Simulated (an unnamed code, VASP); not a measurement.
## AlBAs2: VASP beside the unnamed code

```xyz
4
Lattice="3.6609 0.0000 0.0000 0.0000 3.6609 0.0000 0.0000 0.0000 5.4130" Properties=species:S:1:pos:R:3 pbc="T T T"
B     0.0000    0.0000    0.0000
As    0.0000    1.8304    1.1523
As    1.8304    0.0000    4.2607
Al    1.8304    1.8304    2.7065
```

Alike in both runs: task single point; functional r2SCAN; k mesh 8 × 8 × 6; no spin polarisation.

|  | VASP | unnamed code |
| --- | --- | --- |
| version | VASP 6.6.1 | unnamed code |
| potentials or method | VASP PAW PBE potentials, release 64 (B, As, Al) | plane waves, PAW |
| plane-wave cutoff (eV) | 520 | 500 |
| occupations | gaussian, width 0.01 eV | fixed |
| valence electrons in the cell | 16 | 36 |

The unnamed code gave:

- gap on the k mesh at the Fermi level (eV): 0.95
- pressure (GPa): 0.0
- rms of the force components (eV/Å): 0.000

Question: Which values does VASP return?

Answer: gap on the k mesh at the Fermi level (eV): 0.95; pressure (GPa): 0.0; rms of the force components (eV/Å): 0.008.

VASP's potentials were made for PBE, not for r2SCAN. VASP's potentials hold 16 valence electrons a cell and the unnamed code's 36, so a difference there can come from the potentials and not from the codes.

Time and hardware:

- unnamed code: 6.5 s of wall time on 2 threads of an Intel Xeon 6975P-C (Granite Rapids), started by `dft run input.yaml --threads 2 --pin off --max-ram 2764MiB --backend cpu --events-out ev --progress --plain --runs-dir out`.

Each run was timed once on a host shared with other jobs, which can slow it. A time includes anything else that the run computed. The unnamed code was a development build.
